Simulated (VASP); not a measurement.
# RuSe (P6_3mc) in VASP: single point with PBE

Aim: the single point of RuSe with PBE.

All numbers are computed with VASP 6.6.1; they aren't measurements. Logs are shortened: lines on timing, memory, paths and dates and some standing lists are left out, and cuts for length are marked.

### 1 The cell of the first run

The structure is hexagonal, space group P6_3mc (No. 186). The conventional cell has a = 4.106 Å, b = 4.106 Å, c = 6.725 Å, α = 90.00°, β = 90.00°, γ = 120.00°. Within 3.3 Å of Ru (site symmetry 3m) lie 4 Se at 2.52 Å. Within 3.3 Å of Se (site symmetry 3m) lie 4 Ru at 2.52 Å.

### 2 Single point, PBE, collinear spin, zero start

File INCAR:

```
ALGO = Normal ; EDIFF = 1E-6
ENCUT = 500 ; GGA = PE
GGA_COMPAT = False ; ISIF = 2
ISMEAR = 0 ; ISPIN = 2
LASPH = True ; LCHARG = False
LMAXMIX = 4 ; LORBIT = 11
LREAL = False ; LWAVE = False
MAGMOM = 0 0 0 0 ; NBANDS = 32
NELM = 200 ; PREC = Accurate
SIGMA = 0.05
```

File KPOINTS:

```
k-points
0
Gamma
  5 5 3
```

File POSCAR:

```
RuSe
1.0
    4.1061713500      0.0000000000      0.0000000000
   -2.0530856800      3.5560487000      0.0000000000
    0.0000000000      0.0000000000      6.7249606300
Ru Se
2 2
Direct
    0.6666666667      0.3333333333      0.0000000000
    0.3333333333      0.6666666667      0.5000000000
    0.6666666667      0.3333333333      0.6252000000
    0.3333333333      0.6666666667      0.1252000000
```

Potentials or basis: VASP PAW PBE potentials, release 64 (Ru_pv, Se).

The run is started by

```bash
$ cat potpaw_PBE.64/Ru_pv/POTCAR potpaw_PBE.64/Se/POTCAR > POTCAR
$ mpirun -np 1 vasp_std > vasp.out
```

OUTCAR:

```text
EDIFF = 1E-6
   ENCUT = 500
   GGA = PE
   ISIF = 2
   ISMEAR = 0
   ISPIN = 2
   LASPH = True
   LORBIT = 11
   LREAL = False
   NELM = 200
   PREC = Accurate

 ion  position               nearest neighbor table
   1  0.667  0.333  0.000-   4 2.52   4 2.52   4 2.52   3 2.52
   2  0.333  0.667  0.500-   3 2.52   3 2.52   3 2.52   4 2.52
   3  0.667  0.333  0.625-   2 2.52   2 2.52   2 2.52   1 2.52
   4  0.333  0.667  0.125-   1 2.52   1 2.52   1 2.52   2 2.52

  LATTYP: Found a hexagonal cell.
 ALAT       =     4.1061713500
 C/A-ratio  =     1.6377691179

  Lattice vectors:

 A1 = (   4.1061713500,   0.0000000000,   0.0000000000)
 A2 = (  -2.0530856800,   3.5560487000,   0.0000000000)
 A3 = (   0.0000000000,   0.0000000000,   6.7249606300)

Analysis of symmetry for initial positions (statically):
=====================================================================
 Subroutine PRICEL returns:
 Original cell was already a primitive cell.

 Routine SETGRP: Setting up the symmetry group for a
 hexagonal supercell.

 Subroutine GETGRP returns: Found 12 space group operations
 (whereof  6 operations were pure point group operations)
 out of a pool of 24 trial point group operations.

The static configuration has the point symmetry C_3v.
 The point group associated with its full space group is C_6v.

Analysis of symmetry for dynamics (positions and initial velocities):
=====================================================================
 Subroutine PRICEL returns:
 Original cell was already a primitive cell.

 Routine SETGRP: Setting up the symmetry group for a
 hexagonal supercell.

 Subroutine GETGRP returns: Found 12 space group operations
 (whereof  6 operations were pure point group operations)
 out of a pool of 24 trial point group operations.

The dynamic configuration has the point symmetry C_3v.
 The point group associated with its full space group is C_6v.

Analysis of structural, dynamic, and magnetic symmetry:
=====================================================================
 Subroutine PRICEL returns:
 Original cell was already a primitive cell.

 Routine SETGRP: Setting up the symmetry group for a
 hexagonal supercell.

 Subroutine GETGRP returns: Found 12 space group operations
 (whereof  6 operations were pure point group operations)
 out of a pool of 24 trial point group operations.

The overall configuration has the point symmetry C_3v.
 The point group associated with its full space group is C_6v.

 Subroutine INISYM returns: Found 12 space group operations
 (whereof  6 operations are pure point group operations),
 and found     1 'primitive' translations

----------------------------------------------------------------------------------------

                                     Primitive cell

  volume of cell :      98.1962

  direct lattice vectors                    reciprocal lattice vectors
     4.106171350  0.000000000  0.000000000     0.243535867  0.140605499  0.000000000
    -2.053085680  3.556048700  0.000000000     0.000000000  0.281210997  0.000000000
     0.000000000  0.000000000  6.724960630     0.000000000  0.000000000  0.148699755

  length of vectors
     4.106171350  4.106171351  6.724960630     0.281210997  0.281210997  0.148699755

  position of ions in fractional coordinates (direct lattice)
     0.666666667  0.333333333  0.000000000
     0.333333333  0.666666667  0.500000000
     0.666666667  0.333333333  0.625200000
     0.333333333  0.666666667  0.125200000

  ion indices of the primitive-cell ions
   primitive index   ion index
                 1           1
                 2           2
                 3           3
                 4           4

----------------------------------------------------------------------------------------

 KPOINTS: k-points

Automatic generation of k-mesh.
 Grid dimensions read from file:
 generate k-points for:    5    5    3

 Generating k-lattice:

  Cartesian coordinates                     Fractional coordinates (reciprocal lattice)
     0.048707173  0.028121100  0.000000000     0.200000000  0.000000000  0.000000000
     0.000000000  0.056242199  0.000000000     0.000000000  0.200000000  0.000000000
     0.000000000  0.000000000  0.049566585     0.000000000  0.000000000  0.333333333

  Length of vectors
     0.056242199  0.056242199  0.049566585

  Shift w.r.t. Gamma in fractional coordinates (k-lattice)
     0.000000000  0.000000000  0.000000000

 Subroutine IBZKPT returns following result:
 ===========================================

 Found     10 irreducible k-points:

 Following reciprocal coordinates:
            Coordinates               Weight
  0.000000  0.000000  0.000000      1.000000
  0.200000 -0.000000  0.000000      6.000000
  0.400000 -0.000000  0.000000      6.000000
  0.200000  0.200000  0.000000      6.000000
  0.400000  0.200000  0.000000      6.000000
  0.000000  0.000000  0.333333      2.000000
  0.200000 -0.000000  0.333333     12.000000
  0.400000 -0.000000  0.333333     12.000000
  0.200000  0.200000  0.333333     12.000000
  0.400000  0.200000  0.333333     12.000000
   k-points           NKPTS =     10   k-points in BZ     NKDIM =     10   number of bands    NBANDS=     32
   number of dos      NEDOS =    301   number of ions     NIONS =      4
   total plane-waves  NPLWV =  45000
   dimension x,y,z NGX =    30 NGY =   30 NGZ =   50
   dimension x,y,z NGXF=    60 NGYF=   60 NGZF=  100
   ions per type =               2   2
   NGX,Y,Z   is equivalent  to a cutoff of  12.15, 12.15, 12.36 a.u.
   NGXF,Y,Z  is equivalent  to a cutoff of  24.29, 24.29, 24.72 a.u.
 SYSTEM =  unknown system
   PREC   = accura    normal or accurate (medium, high low for compatibility)
   ISTART =      0    job   : 0-new  1-cont  2-samecut
   ICHARG =      2    charge: 1-file 2-atom 10-const
   ISPIN  =      2    spin polarized calculation?
   LNONCOLLINEAR =      F non collinear calculations
   LSORBIT =      F    spin-orbit coupling
   LASPH  =      T    aspherical Exc in radial PAW
   ENCUT  =  500.0 eV  36.75 Ry    6.06 a.u.   7.49  7.49 12.26*2*pi/ulx,y,z
   NELM   =    200;   NELMIN=  2; NELMDL= -5     # of ELM steps
   EDIFF  = 0.1E-05   stopping-criterion for ELM
   LREAL  =      F    real-space projection
   EDIFFG = 0.1E-04   stopping-criterion for IOM
   NSW    =      0    number of steps for IOM
   IBRION =     -1    ionic relax: 0-MD 1-quasi-New 2-CG
   NFREE  =      0    steps in history (QN), initial steepest desc. (CG)
   ISIF   =      2    stress and relaxation
   ISYM   =      2    0-nonsym 1-usesym 2-fastsym
   POTIM  = 0.5000    time-step for ionic-motion
   TEBEG  =    0.0;   TEEND  =   0.0 temperature during run
   PSTRESS=    0.0 pullay stress
   NELECT =      40.0000    total number of electrons
   NUPDOWN=      -1.0000    fix difference up-down
   EMIN   =  10.00;   EMAX   =-10.00  energy-range for DOS
   EFERMI =   0.00;   METHOD = LEGACY
   ISMEAR =     0;   SIGMA  =   0.05  broadening in eV -4-tet -1-fermi 0-gaus
   EFERMI_NEDOS =   21; number of points for ismear=-14 and -15
   IALGO  =     38    algorithm
   IMIX   =      4    mixing-type and parameters
     AMIX     =   0.40;   BMIX     =  1.00
     AMIX_MAG =   1.60;   BMIX_MAG =  1.00
  volume/ion in A,a.u.               =      24.55       165.67
  Fermi-wavevector in a.u.,A,eV,Ry     =   1.213566  2.293307 20.037870  1.472742
  Thomas-Fermi vector in A             =   2.349014
   LORBIT       =     11    0 simple, 1 ext, 2 COOP (PROOUT), +10 PAW based schemes
   GGA     = PE    functional components
   LHFCALC =     F    Hartree Fock is set to
   AEXX    =    0.0000 exact exchange contribution
   IVDW    =     0    specifies the selected vdW correction
   LEPSILON=     F    determine dielectric tensor
   LRPA    =     F    only Hartree local field effects (RPA)
 spin polarized calculation
 Gauss-broadening in eV      SIGMA  =   0.05
  energy-cutoff  :      500.00
  volume of cell :       98.20
 maximum number of plane-waves:      2539
 NGX is ok and might be reduce to    30

 number of electron      39.9999994 magnetization      -0.0000029

 number of electron      39.9999994 magnetization       0.0000096

 Free energy of the ion-electron system (eV)
  ---------------------------------------------------
  ext. energy  EPLUGINS =         0.00000000
  ---------------------------------------------------
  free energy    TOTEN  =       -23.92738044 eV

  energy without entropy =      -23.91894473  energy(sigma->0) =      -23.92316259

 E-fermi :   4.4627     XC(G=0):  -9.7519

 val. band max:        4.4533689651   @ k =   0.0000   0.0000   0.3333
 cond. band min:       4.4737246260   @ k =   0.4000  -0.0000   0.0000
 fundamental gap:      0.0203556609
 Fermi energy:         4.4627374288

 spin component 1

 k-point     1 :       0.0000    0.0000    0.0000
  band No.  band energies     occupation
      1     -37.6985      1.00000
      2     -37.6985      1.00000
      3     -37.6967      1.00000
      4     -37.6967      1.00000
      5     -37.6903      1.00000
      6     -37.6787      1.00000
[... 339 lines left out ...]
     31      13.9214      0.00000
     32      14.1697      0.00000
 Fermi energy:         4.4627374288

 spin component 2

 k-point     1 :       0.0000    0.0000    0.0000
  band No.  band energies     occupation
      1     -37.6985      1.00000
      2     -37.6985      1.00000
      3     -37.6967      1.00000
      4     -37.6967      1.00000
      5     -37.6903      1.00000
      6     -37.6787      1.00000
[... 339 lines left out ...]
     31      13.9214      0.00000
     32      14.1697      0.00000

------------------------ aborting loop because EDIFF is reached ----------------------------------------

  FORCE on cell =-STRESS in cart. coord.  units (eV):
  Direction    XX          YY          ZZ          XY          YZ          ZX
  --------------------------------------------------------------------------------------
  -------------------------------------------------------------------------------------
  Total       -7.7813304     -7.7813304     -6.4597456      0.0000000     -0.0000000      0.0000000
  in kB     -126.9608808   -126.9608807   -105.3977849      0.0000002     -0.0000000      0.0000000
  external PRESSURE =    -119.7731821 kB  Pullay stress =       0.0000000 kB

 VOLUME and BASIS-vectors are now :
 -----------------------------------------------------------------------------
  energy-cutoff  :      500.00
  volume of cell :       98.20
      direct lattice vectors                 reciprocal lattice vectors
     4.106171350  0.000000000  0.000000000     0.243535867  0.140605499  0.000000000
    -2.053085680  3.556048700  0.000000000     0.000000000  0.281210997  0.000000000
     0.000000000  0.000000000  6.724960630     0.000000000  0.000000000  0.148699755

 POSITION                                       TOTAL-FORCE (eV/Angst)
 -----------------------------------------------------------------------------------
      2.05309      1.18535      0.00000         0.000000      0.000000     -0.112441
     -0.00000      2.37070      3.36248        -0.000000     -0.000000     -0.112441
      2.05309      1.18535      4.20445        -0.000000     -0.000000      0.112441
     -0.00000      2.37070      0.84197        -0.000000     -0.000000      0.112441
 -----------------------------------------------------------------------------------
    total drift:                               -0.000000     -0.000000     -0.000184

  FREE ENERGIE OF THE ION-ELECTRON SYSTEM (eV)
  ---------------------------------------------------
  free  energy   TOTEN  =       -23.9273804420 eV

  energy  without entropy=      -23.9189447310  energy(sigma->0) =      -23.92316259

 total charge

# of ion       s       p       d       tot
------------------------------------------
    1        0.269   6.120   6.087  12.477
    2        0.269   6.120   6.087  12.477
    3        1.443   2.236   0.095   3.774
    4        1.443   2.236   0.095   3.774
--------------------------------------------------
tot          3.425  16.711  12.365  32.502

 magnetization (x)

# of ion       s       p       d       tot
------------------------------------------
    1       -0.000   0.000   0.000   0.000
    2       -0.000   0.000   0.000   0.000
    3        0.000   0.000   0.000   0.000
    4        0.000   0.000   0.000   0.000
--------------------------------------------------
tot         -0.000   0.000   0.000   0.000
```

It took 60 s on 1 thread of Intel Xeon 8481C, shared host; peak memory 0.25 GiB.

Results:

- Free energy: -23.9274 eV
- Pressure: -12.0 GPa
- Largest force: 0.112 eV/Å
- Band gap on the k mesh: zero (filled and empty bands overlap)
- Net moment: 0.00 μB per cell
- Valence electrons inside the program's atomic spheres: Ru 12.48; Se 3.77

Forces on the atoms (eV/Å):
```
Ru   0.000  0.000 -0.112
Ru   0.000  0.000 -0.112
Se   0.000  0.000  0.112
Se   0.000  0.000  0.112
```

Caveat: the cell stands under tension.

The gap in the log of VASP goes by the Fermi energy; the results here count the filled bands.